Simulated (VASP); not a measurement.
## BiB: single point with PBE

Crystal: BiB.

```
CELL_PARAMETERS angstrom
0.00000 2.71988 2.71988
2.71988 0.00000 2.71988
2.71988 2.71988 0.00000
ATOMIC_POSITIONS crystal
B 0.00000 0.00000 0.00000
Bi 0.25000 0.25000 0.25000
```

```yaml
Program: VASP 6.6.1
Task: single point
Functional: PBE
Potentials_or_basis: VASP PAW PBE potentials, release 64 (B, Bi_d)
Cutoff: 420 eV
k_mesh: 8 × 8 × 8
Occupations: fermi-dirac, width 0.0145 eV
Spin: no spin polarisation
Dipole_correction: no
k_mesh_for_the_DOS: 12 × 12 × 12
Occupations_for_the_DOS: tetrahedron
Further_INCAR_settings: ALGO = Normal; EDIFF = 1e-06
```

```
Valence electrons inside the program's atomic spheres : B 1.70; Bi 13.02
```

Levels at points of the mesh, in eV from the valence-band top:
```
           k point  band 6  band 7  band 8  band 9  band 10  band 11  band 12  band 13
(0.00, 0.00, 0.00)  -14.35    0.00    0.00    0.00     0.49     2.85     2.85     2.85
(0.50, 0.00, 0.00)  -12.20   -7.85   -1.65   -1.65     0.51     4.22     4.22     6.02
(0.50, 0.50, 0.00)  -11.23   -7.96   -3.57   -3.57     0.87     0.96     8.47     8.85
```

Run time: 36 s on 1 thread of AMD EPYC 7R13 (shared host), peak memory 0.16 GiB.

Caveat: spin-orbit coupling is left out, which moves the levels of the heavy elements.
